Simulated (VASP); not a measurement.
# AlH4 (Im-3m) in VASP: single point with LDA

Aim: the single point of AlH4 with LDA.

All numbers are computed with VASP 6.6.1; they aren't measurements. Logs are shortened: lines on timing, memory, paths and dates and some standing lists are left out, and cuts for length are marked.

## 1. The cell of the first run

The structure is cubic, space group Im-3m (No. 229). The conventional cell has a = 4.154 Å, b = 4.154 Å, c = 4.154 Å, α = 90.00°, β = 90.00°, γ = 90.00°. Within 2.4 Å of Al (site symmetry m-3m) lie 8 H at 1.80 Å. H (site symmetry -3m) has 2 Al at 1.80 Å and 6 H at 2.08 Å within 2.4 Å.

## 2. Single point, LDA

INCAR reads:

```
SYSTEM = AlH4
  PREC = Accurate
  ENCUT = 500
  EDIFF = 1E-6
  ISMEAR = 0
  SIGMA = 0.1
  LREAL = .FALSE.
  LASPH = .TRUE.
  NELM = 120
  ALGO = Normal
  ISIF = 2
  LWAVE = .FALSE.
  LCHARG = .TRUE.
  LELF = .TRUE.
  LVHAR = .TRUE.
  NBANDS = 12
  GGA_COMPAT = .FALSE.
```

KPOINTS reads:

```
Automatic mesh
0
Gamma
  12 12 12
  0.5 0.5 0.5
```

POSCAR reads:

```
AlH4
1.0
   -2.0768908692      2.0768908692      2.0768908692
    2.0768908692     -2.0768908692      2.0768908692
    2.0768908692      2.0768908692     -2.0768908692
Al H
1 4
Direct
    0.0000000000      0.0000000000      0.0000000000
    0.0000000000      0.0000000000      0.5000000000
    0.0000000000      0.5000000000      0.0000000000
    0.5000000000      0.0000000000      0.0000000000
    0.5000000000      0.5000000000      0.5000000000
```

Potentials or basis: VASP PAW LDA potentials, release 64 (Al, H).

Command:

```sh
cat potpaw_LDA.64/Al/POTCAR potpaw_LDA.64/H/POTCAR > POTCAR
mpirun -np 1 vasp_std > vasp.out
```

OUTCAR:

```text
SYSTEM = AlH4
   PREC = Accurate
   ENCUT = 500
   EDIFF = 1E-6
   ISMEAR = 0
   LREAL = .FALSE.
   LASPH = .TRUE.
   NELM = 120
   ISIF = 2

 ion  position               nearest neighbor table
   1  0.000  0.000  0.000-   2 1.80   3 1.80   4 1.80   5 1.80   2 1.80   3 1.80   4 1.80   5 1.80

   2  0.000  0.000  0.500-   1 1.80   1 1.80
   3  0.000  0.500  0.000-   1 1.80   1 1.80
   4  0.500  0.000  0.000-   1 1.80   1 1.80
   5  0.500  0.500  0.500-   1 1.80   1 1.80

  LATTYP: Found a body centered cubic cell.
 ALAT       =     4.1537817384

  Lattice vectors:

 A1 = (  -2.0768908692,   2.0768908692,   2.0768908692)
 A2 = (   2.0768908692,  -2.0768908692,   2.0768908692)
 A3 = (   2.0768908692,   2.0768908692,  -2.0768908692)

Analysis of symmetry for initial positions (statically):
=====================================================================
 Subroutine PRICEL returns:
 Original cell was already a primitive cell.

 Routine SETGRP: Setting up the symmetry group for a
 body centered cubic supercell.

 Subroutine GETGRP returns: Found 48 space group operations
 (whereof 48 operations were pure point group operations)
 out of a pool of 48 trial point group operations.

The static configuration has the point symmetry O_h .

Analysis of symmetry for dynamics (positions and initial velocities):
=====================================================================
 Subroutine PRICEL returns:
 Original cell was already a primitive cell.

 Routine SETGRP: Setting up the symmetry group for a
 body centered cubic supercell.

 Subroutine GETGRP returns: Found 48 space group operations
 (whereof 48 operations were pure point group operations)
 out of a pool of 48 trial point group operations.

The dynamic configuration has the point symmetry O_h .

 Subroutine INISYM returns: Found 48 space group operations
 (whereof 48 operations are pure point group operations),
 and found     1 'primitive' translations

----------------------------------------------------------------------------------------

                                     Primitive cell

  volume of cell :      35.8345

  direct lattice vectors                    reciprocal lattice vectors
    -2.076890869  2.076890869  2.076890869     0.000000000  0.240744474  0.240744474
     2.076890869 -2.076890869  2.076890869     0.240744474  0.000000000  0.240744474
     2.076890869  2.076890869 -2.076890869     0.240744474  0.240744474  0.000000000

  length of vectors
     3.597280507  3.597280507  3.597280507     0.340464100  0.340464100  0.340464100

  position of ions in fractional coordinates (direct lattice)
     0.000000000  0.000000000  0.000000000
     0.000000000  0.000000000  0.500000000
     0.000000000  0.500000000  0.000000000
     0.500000000  0.000000000  0.000000000
     0.500000000  0.500000000  0.500000000

  ion indices of the primitive-cell ions
   primitive index   ion index
                 1           1
                 2           2
                 3           3
                 4           4
                 5           5

----------------------------------------------------------------------------------------

 KPOINTS: Automatic mesh

Automatic generation of k-mesh.
 Grid dimensions read from file:
 generate k-points for:   12   12   12

 Generating k-lattice:

  Cartesian coordinates                     Fractional coordinates (reciprocal lattice)
     0.000000000  0.020062040  0.020062040     0.083333333  0.000000000  0.000000000
     0.020062040  0.000000000  0.020062040     0.000000000  0.083333333  0.000000000
     0.020062040  0.020062040  0.000000000     0.000000000  0.000000000  0.083333333

  Length of vectors
     0.028372008  0.028372008  0.028372008

  Shift w.r.t. Gamma in fractional coordinates (k-lattice)
     0.500000000  0.500000000  0.500000000

 Subroutine IBZKPT returns following result:
 ===========================================

 Found     68 irreducible k-points:

 Following reciprocal coordinates:
            Coordinates               Weight
  0.041667  0.041667  0.041667      8.000000
  0.125000  0.041667  0.041667     24.000000
  0.208333  0.041667  0.041667     24.000000
  0.291667  0.041667  0.041667     24.000000
  0.375000  0.041667  0.041667     24.000000
  0.458333  0.041667  0.041667     12.000000
[... 16 lines left out ...]
 -0.208333  0.375000  0.041667     24.000000
 -0.458333  0.458333  0.041667     24.000000
 [... further k-points ...]
   k-points           NKPTS =     68   k-points in BZ     NKDIM =     68   number of bands    NBANDS=     12
   number of dos      NEDOS =    301   number of ions     NIONS =      5
   total plane-waves  NPLWV =  21952
   dimension x,y,z NGX =    28 NGY =   28 NGZ =   28
   dimension x,y,z NGXF=    56 NGYF=   56 NGZF=   56
   ions per type =               1   4
   NGX,Y,Z   is equivalent  to a cutoff of  12.94, 12.94, 12.94 a.u.
   NGXF,Y,Z  is equivalent  to a cutoff of  25.88, 25.88, 25.88 a.u.
 SYSTEM =  AlH4
   PREC   = accura    normal or accurate (medium, high low for compatibility)
   ISTART =      0    job   : 0-new  1-cont  2-samecut
   ICHARG =      2    charge: 1-file 2-atom 10-const
   ISPIN  =      1    spin polarized calculation?
   LNONCOLLINEAR =      F non collinear calculations
   LSORBIT =      F    spin-orbit coupling
   LASPH  =      T    aspherical Exc in radial PAW
   ENCUT  =  500.0 eV  36.75 Ry    6.06 a.u.   6.56  6.56  6.56*2*pi/ulx,y,z
   NELM   =    120;   NELMIN=  2; NELMDL= -5     # of ELM steps
   EDIFF  = 0.1E-05   stopping-criterion for ELM
   LREAL  =      F    real-space projection
   EDIFFG = 0.1E-04   stopping-criterion for IOM
   NSW    =      0    number of steps for IOM
   IBRION =     -1    ionic relax: 0-MD 1-quasi-New 2-CG
   NFREE  =      0    steps in history (QN), initial steepest desc. (CG)
   ISIF   =      2    stress and relaxation
   ISYM   =      2    0-nonsym 1-usesym 2-fastsym
   POTIM  = 0.5000    time-step for ionic-motion
   TEBEG  =    0.0;   TEEND  =   0.0 temperature during run
   PSTRESS=    0.0 pullay stress
   NELECT =       7.0000    total number of electrons
   NUPDOWN=      -1.0000    fix difference up-down
   EMIN   =  10.00;   EMAX   =-10.00  energy-range for DOS
   EFERMI =   0.00;   METHOD = LEGACY
   ISMEAR =     0;   SIGMA  =   0.10  broadening in eV -4-tet -1-fermi 0-gaus
   EFERMI_NEDOS =   21; number of points for ismear=-14 and -15
   IALGO  =     38    algorithm
   IMIX   =      4    mixing-type and parameters
     AMIX     =   0.40;   BMIX     =  1.00
     AMIX_MAG =   1.60;   BMIX_MAG =  1.00
  volume/ion in A,a.u.               =       7.17        48.36
  Fermi-wavevector in a.u.,A,eV,Ry     =   0.949891  1.795034 12.276444  0.902293
  Thomas-Fermi vector in A             =   2.078217
   LORBIT       =      0    0 simple, 1 ext, 2 COOP (PROOUT), +10 PAW based schemes
   GGA     = CA    functional components
   LHFCALC =     F    Hartree Fock is set to
   AEXX    =    0.0000 exact exchange contribution
   IVDW    =     0    specifies the selected vdW correction
   LEPSILON=     F    determine dielectric tensor
   LRPA    =     F    only Hartree local field effects (RPA)
 non-spin polarized calculation
 Gauss-broadening in eV      SIGMA  =   0.10
  energy-cutoff  :      500.00
  volume of cell :       35.83
 maximum number of plane-waves:       941
   NGX = 13   NGY = 13   NGZ = 13

 number of electron       6.9999999 magnetization

 Free energy of the ion-electron system (eV)
  ---------------------------------------------------
  ext. energy  EPLUGINS =         0.00000000
  ---------------------------------------------------
  free energy    TOTEN  =       -16.33542312 eV

  energy without entropy =      -16.32846234  energy(sigma->0) =      -16.33194273

 E-fermi :   2.3062     XC(G=0):  -9.5283

 val. band max:        2.2638333379   @ k =   0.0417   0.0417   0.0417
 cond. band min:       2.3232306895   @ k =  -0.2917   0.4583   0.0417
 fundamental gap:      0.0593973516
 Fermi energy:         2.3062329060

 k-point     1 :       0.0417    0.0417    0.0417
  band No.  band energies     occupation
      1      -8.2256      2.00000
      2       2.1027      1.99600
      3       2.2638      1.45124
      4       2.2638      1.45124
      5       7.9948      0.00000
      6       7.9948      0.00000
      7       8.0443      0.00000
      8      12.2695      0.00000
      9      12.2695      0.00000
     10      13.6631      0.00000
     11      14.7384      0.00000
     12      15.6642      0.00000

 k-point     2 :       0.1250    0.0417    0.0417
  band No.  band energies     occupation
      1      -7.8955      2.00000
      2       1.1545      2.00000
      3       1.7344      2.00000
      4       2.0287      1.99991
      5       7.8605      0.00000
      6       8.0515      0.00000
      7       9.0809      0.00000
      8      11.2739      0.00000
      9      12.2928      0.00000
     10      14.3019      0.00000
     11      15.8734      0.00000
     12      16.9350      0.00000

 k-point     3 :       0.2083    0.0417    0.0417
  band No.  band energies     occupation
      1      -7.3503      2.00000
      2      -0.2014      2.00000
      3       1.2377      2.00000
      4       1.7377      2.00000
      5       7.6558      0.00000
      6       8.0917      0.00000
      7      10.4712      0.00000
      8      10.9114      0.00000
      9      12.4916      0.00000
     10      15.5914      0.00000
     11      17.1943      0.00000
     12      18.0931      0.00000
[... 286 lines left out ...]
 k-point    23 :      -0.2083    0.3750    0.0417
  band No.  band energies     occupation
      1      -6.5995      2.00000
      2      -0.8932      2.00000
      3      -0.5622      2.00000
      4       2.4453      0.04926
      5       6.2999      0.00000
      6       9.2165      0.00000
      7      10.5418      0.00000
      8      10.9324      0.00000
      9      13.9011      0.00000
     10      15.4745      0.00000
     11      16.9224      0.00000
     12      18.7147      0.00000

 k-point    24 :      -0.4583    0.4583    0.0417
  band No.  band energies     occupation
      1      -5.2051      2.00000
      2      -3.6996      2.00000
      3       0.4405      2.00000
      4       1.8054      2.00000
      5       6.4952      0.00000
      6       8.0269      0.00000
      7      11.1844      0.00000
      8      13.3048      0.00000
      9      14.9174      0.00000
     10      15.5691      0.00000
     11      16.1857      0.00000
     12      18.8274      0.00000

 [... further k-points ...]
[... 5 lines left out ...]
  --------------------------------------------------------------------------------------
  -------------------------------------------------------------------------------------
  Total       -0.5781616     -0.5781616     -0.5781616      0.0000000      0.0000000      0.0000000
  in kB      -25.8498981    -25.8498981    -25.8498981      0.0000000      0.0000000      0.0000000
  external PRESSURE =     -25.8498981 kB  Pullay stress =       0.0000000 kB

 VOLUME and BASIS-vectors are now :
 -----------------------------------------------------------------------------
  energy-cutoff  :      500.00
  volume of cell :       35.83
      direct lattice vectors                 reciprocal lattice vectors
    -2.076890869  2.076890869  2.076890869     0.000000000  0.240744474  0.240744474
     2.076890869 -2.076890869  2.076890869     0.240744474  0.000000000  0.240744474
     2.076890869  2.076890869 -2.076890869     0.240744474  0.240744474  0.000000000

 POSITION                                       TOTAL-FORCE (eV/Angst)
 -----------------------------------------------------------------------------------
      0.00000      0.00000      0.00000         0.000000      0.000000     -0.000000
      1.03845      1.03845     -1.03845        -0.000000     -0.000000     -0.000000
      1.03845     -1.03845      1.03845         0.000000      0.000000      0.000000
     -1.03845      1.03845      1.03845        -0.000000      0.000000     -0.000000
      1.03845      1.03845      1.03845        -0.000000     -0.000000      0.000000
 -----------------------------------------------------------------------------------
    total drift:                               -0.000000     -0.000000      0.000000

  FREE ENERGIE OF THE ION-ELECTRON SYSTEM (eV)
  ---------------------------------------------------
  free  energy   TOTEN  =       -16.3354231230 eV

  energy  without entropy=      -16.3284623432  energy(sigma->0) =      -16.33194273
```

It took 21 s on 1 thread of Intel Xeon 8481C, shared host; peak memory 0.15 GiB.

What came out:

* Free energy: -16.3354 eV
* Pressure: -2.6 GPa
* Band gap on the k mesh: zero (an odd number of electrons rules out a gap without spin polarisation)

Levels at points of the mesh, in eV from the Fermi level:
```
           k point  band 1  band 2  band 3  band 4  band 5  band 6  band 7  band 8  band 9
(0.04, 0.04, 0.04)  -10.53   -0.20   -0.04   -0.04    5.69    5.69    5.74    9.96    9.96
```

Caveat: an odd number of electrons without spin polarisation forces a metal; a magnetic or distorted state may lie lower.

The gap in the log of VASP goes by the Fermi energy; the results here count the filled bands.